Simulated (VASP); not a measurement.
# ZrS2 (l.a) in VASP: single point with LDA

Aim: the single point of ZrS2 (l.a) with LDA.

All numbers are computed with VASP 6.6.1; they aren't measurements. Logs are shortened: lines on timing, memory, paths and dates and some standing lists are left out, and cuts for length are marked.

### Step 1. The cell of the first run

The cell holds a slab with vacuum, 3 atoms: a = 3.658 Å, b = 3.658 Å, c = 24.060 Å, α = 90.00°, β = 90.00°, γ = 120.00°.

### Step 2. Single point, LDA

INCAR

```
PREC = Accurate
ENCUT = 400
EDIFF = 1E-6
ISMEAR = 0
SIGMA = 0.04
LREAL = F
LASPH = T
NELM = 120
ALGO = Normal
ISIF = 2
LWAVE = F
LCHARG = F
LDIPOL = T
IDIPOL = 3
DIPOL = 0.5 0.5 0.377
GGA = CA
NBANDS = 19
GGA_COMPAT = F
NELMDL = -8
```

KPOINTS

```
regular mesh
0
Gamma
  12 12 1
```

POSCAR

```
ZrS2
1.0
    3.6575606619      0.0000000000      0.0000000000
   -1.8287803309      3.1675404491      0.0000000000
    0.0000000000      0.0000000000     24.0600000000
S Zr
2 1
Direct
    0.3333333333      0.6666666667      0.3178168870
    0.6666666667      0.3333333333      0.4358342108
    0.0000000000      0.0000000000      0.3765758894
```

Potentials or basis: VASP PAW LDA potentials, release 64 (S, Zr_sv).

Started as:

```sh
$ cat potpaw_LDA.64/S/POTCAR potpaw_LDA.64/Zr_sv/POTCAR > POTCAR
$ mpirun -np 1 vasp_std > vasp.out
```

OUTCAR:

```text
PREC = Accurate
   ENCUT = 400
   EDIFF = 1E-6
   ISMEAR = 0
   LREAL = F
   LASPH = T
   NELM = 120
   ISIF = 2
   GGA = CA
   NELMDL = -8

 ion  position               nearest neighbor table
   1  0.333  0.667  0.318-   3 2.54   3 2.54   3 2.54
   2  0.667  0.333  0.436-   3 2.55   3 2.55   3 2.55
   3  0.000  0.000  0.377-   1 2.54   1 2.54   1 2.54   2 2.55   2 2.55   2 2.55

  LATTYP: Found a hexagonal cell.
 ALAT       =     3.6575606619
 C/A-ratio  =     6.5781547387

  Lattice vectors:

 A1 = (   3.6575606619,   0.0000000000,   0.0000000000)
 A2 = (  -1.8287803309,   3.1675404491,   0.0000000000)
 A3 = (   0.0000000000,   0.0000000000,  24.0600000000)

Analysis of symmetry for initial positions (statically):
=====================================================================
 Subroutine PRICEL returns:
 Original cell was already a primitive cell.

 Routine SETGRP: Setting up the symmetry group for a
 hexagonal supercell.

 Subroutine GETGRP returns: Found  6 space group operations
 (whereof  6 operations were pure point group operations)
 out of a pool of 24 trial point group operations.

The static configuration has the point symmetry C_3v.

Analysis of symmetry for dynamics (positions and initial velocities):
=====================================================================
 Subroutine PRICEL returns:
 Original cell was already a primitive cell.

 Routine SETGRP: Setting up the symmetry group for a
 hexagonal supercell.

 Subroutine GETGRP returns: Found  6 space group operations
 (whereof  6 operations were pure point group operations)
 out of a pool of 24 trial point group operations.

The dynamic configuration has the point symmetry C_3v.

 Subroutine INISYM returns: Found  6 space group operations
 (whereof  6 operations are pure point group operations),
 and found     1 'primitive' translations

----------------------------------------------------------------------------------------

                                     Primitive cell

  volume of cell :     278.7464

  direct lattice vectors                    reciprocal lattice vectors
     3.657560662  0.000000000  0.000000000     0.273406265  0.157851181  0.000000000
    -1.828780331  3.167540449  0.000000000     0.000000000  0.315702362  0.000000000
     0.000000000  0.000000000 24.060000000     0.000000000  0.000000000  0.041562760

  length of vectors
     3.657560662  3.657560662 24.060000000     0.315702362  0.315702362  0.041562760

  position of ions in fractional coordinates (direct lattice)
     0.333333333  0.666666667  0.317816887
     0.666666667  0.333333333  0.435834211
     0.000000000  0.000000000  0.376575889

  ion indices of the primitive-cell ions
   primitive index   ion index
                 1           1
                 2           2
                 3           3

----------------------------------------------------------------------------------------

 KPOINTS: regular mesh

Automatic generation of k-mesh.
 Grid dimensions read from file:
 generate k-points for:   12   12    1

 Generating k-lattice:

  Cartesian coordinates                     Fractional coordinates (reciprocal lattice)
     0.022783855  0.013154265  0.000000000     0.083333333  0.000000000  0.000000000
     0.000000000  0.026308530  0.000000000     0.000000000  0.083333333  0.000000000
     0.000000000  0.000000000  0.041562760     0.000000000  0.000000000  1.000000000

  Length of vectors
     0.026308530  0.026308530  0.041562760

  Shift w.r.t. Gamma in fractional coordinates (k-lattice)
     0.000000000  0.000000000  0.000000000

 Subroutine IBZKPT returns following result:
 ===========================================

 Found     19 irreducible k-points:

 Following reciprocal coordinates:
            Coordinates               Weight
  0.000000  0.000000  0.000000      1.000000
  0.083333  0.000000  0.000000      6.000000
  0.166667  0.000000  0.000000      6.000000
  0.250000  0.000000  0.000000      6.000000
  0.333333  0.000000  0.000000      6.000000
  0.416667  0.000000  0.000000      6.000000
[... 11 lines left out ...]
  0.333333  0.250000  0.000000     12.000000
  0.333333  0.333333  0.000000      2.000000
   k-points           NKPTS =     19   k-points in BZ     NKDIM =     19   number of bands    NBANDS=     19
   number of dos      NEDOS =    301   number of ions     NIONS =      3
   total plane-waves  NPLWV =  92160
   dimension x,y,z NGX =    24 NGY =   24 NGZ =  160
   dimension x,y,z NGXF=    48 NGYF=   48 NGZF=  320
   ions per type =               2   1
   NGX,Y,Z   is equivalent  to a cutoff of  10.91, 10.91, 11.06 a.u.
   NGXF,Y,Z  is equivalent  to a cutoff of  21.82, 21.82, 22.11 a.u.
 SYSTEM =  unknown system
   PREC   = accura    normal or accurate (medium, high low for compatibility)
   ISTART =      0    job   : 0-new  1-cont  2-samecut
   ICHARG =      2    charge: 1-file 2-atom 10-const
   ISPIN  =      1    spin polarized calculation?
   LNONCOLLINEAR =      F non collinear calculations
   LSORBIT =      F    spin-orbit coupling
   LASPH  =      T    aspherical Exc in radial PAW
   ENCUT  =  400.0 eV  29.40 Ry    5.42 a.u.   5.96  5.96 39.24*2*pi/ulx,y,z
   NELM   =    120;   NELMIN=  2; NELMDL= -8     # of ELM steps
   EDIFF  = 0.1E-05   stopping-criterion for ELM
   LREAL  =      F    real-space projection
   EDIFFG = 0.1E-04   stopping-criterion for IOM
   NSW    =      0    number of steps for IOM
   IBRION =     -1    ionic relax: 0-MD 1-quasi-New 2-CG
   NFREE  =      0    steps in history (QN), initial steepest desc. (CG)
   ISIF   =      2    stress and relaxation
   ISYM   =      2    0-nonsym 1-usesym 2-fastsym
   POTIM  = 0.5000    time-step for ionic-motion
   TEBEG  =    0.0;   TEEND  =   0.0 temperature during run
   PSTRESS=    0.0 pullay stress
   NELECT =      24.0000    total number of electrons
   NUPDOWN=      -1.0000    fix difference up-down
   EMIN   =  10.00;   EMAX   =-10.00  energy-range for DOS
   EFERMI =   0.00;   METHOD = LEGACY
   ISMEAR =     0;   SIGMA  =   0.04  broadening in eV -4-tet -1-fermi 0-gaus
   EFERMI_NEDOS =   21; number of points for ismear=-14 and -15
   IALGO  =     38    algorithm
   IMIX   =      4    mixing-type and parameters
     AMIX     =   0.40;   BMIX     =  1.00
     AMIX_MAG =   1.60;   BMIX_MAG =  1.00
  volume/ion in A,a.u.               =      92.92       627.02
  Fermi-wavevector in a.u.,A,eV,Ry     =   0.722895  1.366074  7.110102  0.522578
  Thomas-Fermi vector in A             =   1.812974
   LORBIT       =      0    0 simple, 1 ext, 2 COOP (PROOUT), +10 PAW based schemes
   GGA     = CA    functional components
   LHFCALC =     F    Hartree Fock is set to
   AEXX    =    0.0000 exact exchange contribution
   IVDW    =     0    specifies the selected vdW correction
   LEPSILON=     F    determine dielectric tensor
   LRPA    =     F    only Hartree local field effects (RPA)
 non-spin polarized calculation
 Gauss-broadening in eV      SIGMA  =   0.04
  energy-cutoff  :      400.00
  volume of cell :      278.75
 maximum number of plane-waves:      5120
 NGX is ok and might be reduce to    24
   NGX = 11   NGY = 11   NGZ = 79

 dipolmoment           0.000000      0.000000     -0.000001 electrons x Angstroem

 number of electron      24.0000003 magnetization

 dipolmoment           0.000000      0.000000      0.002425 electrons x Angstroem

 Free energy of the ion-electron system (eV)
  ---------------------------------------------------
  ext. energy  EPLUGINS =         0.00000000
  ---------------------------------------------------
  free energy    TOTEN  =       -23.23516052 eV

  energy without entropy =      -23.23516052  energy(sigma->0) =      -23.23516052

 E-fermi :  -3.6498     XC(G=0):  -2.8018

 val. band max:       -3.9176597513   @ k =   0.0000   0.0000   0.0000
 cond. band min:      -2.7986294925   @ k =   0.5000   0.0000   0.0000
 fundamental gap:      1.1190302588
 Fermi energy:        -3.6497877815

 k-point     1 :       0.0000    0.0000    0.0000
  band No.  band energies     occupation
      1     -52.4134      2.00000
      2     -30.6561      2.00000
      3     -30.4952      2.00000
      4     -30.4952      2.00000
      5     -16.3483      2.00000
      6     -15.0887      2.00000
[... 11 lines left out ...]
     18       1.6300      0.00000
     19       2.1168      0.00000

 k-point     2 :       0.0833    0.0000    0.0000
  band No.  band energies     occupation
      1     -52.4120      2.00000
      2     -30.6519      2.00000
      3     -30.5149      2.00000
      4     -30.4994      2.00000
      5     -16.2732      2.00000
      6     -15.1031      2.00000
[... 11 lines left out ...]
     18       1.8527      0.00000
     19       2.3687      0.00000

 k-point     3 :       0.1667    0.0000    0.0000
  band No.  band energies     occupation
      1     -52.4082      2.00000
      2     -30.6405      2.00000
      3     -30.5682      2.00000
      4     -30.5108      2.00000
      5     -16.0646      2.00000
      6     -15.1406      2.00000
[... 11 lines left out ...]
     18       2.3737      0.00000
     19       2.7780      0.00000

 k-point     4 :       0.2500    0.0000    0.0000
  band No.  band energies     occupation
      1     -52.4029      2.00000
      2     -30.6423      2.00000
      3     -30.6225      2.00000
      4     -30.5263      2.00000
      5     -15.7775      2.00000
      6     -15.1778      2.00000
[... 297 lines left out ...]
     18       4.0812      0.00000
     19       4.2944      0.00000

 k-point    18 :       0.3333    0.2500    0.0000
  band No.  band energies     occupation
      1     -52.3905      2.00000
      2     -30.7275      2.00000
      3     -30.6439      2.00000
      4     -30.5868      2.00000
      5     -15.2225      2.00000
      6     -15.0528      2.00000
[... 11 lines left out ...]
     18       4.2201      0.00000
     19       4.6017      0.00000

 k-point    19 :       0.3333    0.3333    0.0000
  band No.  band energies     occupation
      1     -52.3898      2.00000
      2     -30.6921      2.00000
      3     -30.6908      2.00000
      4     -30.5848      2.00000
      5     -15.1379      2.00000
      6     -15.0978      2.00000
[... 11 lines left out ...]
     18       4.7649      0.00000
     19       5.0062      0.00000

------------------------ aborting loop because EDIFF is reached ----------------------------------------

 vacuum level on the upper side and lower side of the slab       (xc-potential included)         0.010        -0.027

  FORCE on cell =-STRESS in cart. coord.  units (eV):
  Direction    XX          YY          ZZ          XY          YZ          ZX
  --------------------------------------------------------------------------------------
  -------------------------------------------------------------------------------------
  Total       -1.0121518     -1.0121518     -0.1203816     -0.0000000      0.0000000      0.0000000
  in kB       -5.8176406     -5.8176406     -0.6919286     -0.0000000      0.0000000      0.0000000
  external PRESSURE =      -4.1090699 kB  Pullay stress =       0.0000000 kB

 VOLUME and BASIS-vectors are now :
 -----------------------------------------------------------------------------
  energy-cutoff  :      400.00
  volume of cell :      278.75
      direct lattice vectors                 reciprocal lattice vectors
     3.657560662  0.000000000  0.000000000     0.273406265  0.157851181  0.000000000
    -1.828780331  3.167540449  0.000000000     0.000000000  0.315702362  0.000000000
     0.000000000  0.000000000 24.060000000     0.000000000  0.000000000  0.041562760

 POSITION                                       TOTAL-FORCE (eV/Angst)
 -----------------------------------------------------------------------------------
     -0.00000      2.11169      7.64667         0.000000      0.000000     -0.019509
      1.82878      1.05585     10.48617        -0.000000     -0.000000     -0.073826
      0.00000      0.00000      9.06042        -0.000000     -0.000000      0.093335
 -----------------------------------------------------------------------------------
    total drift:                               -0.000000     -0.000000      0.000203

  FREE ENERGIE OF THE ION-ELECTRON SYSTEM (eV)
  ---------------------------------------------------
  free  energy   TOTEN  =       -23.2351605171 eV

  energy  without entropy=      -23.2351605171  energy(sigma->0) =      -23.23516052

 vacuum level on the upper side and lower side of the slab         2.631         2.595
```

Wall time 3.6 min (1 thread of Intel Xeon 8259CL, shared host); peak memory 0.26 GiB.

What came out:

```
Free energy            : -23.2352 eV
Largest force          : 0.093 eV/Å
Band gap on the k mesh : 1.12 eV, indirect (least direct gap 1.58 eV)
```

Forces in eV/Å, atoms in the order of the input:
```
S    0.000  0.000 -0.020
S    0.000  0.000 -0.074
Zr   0.000  0.000  0.093
```
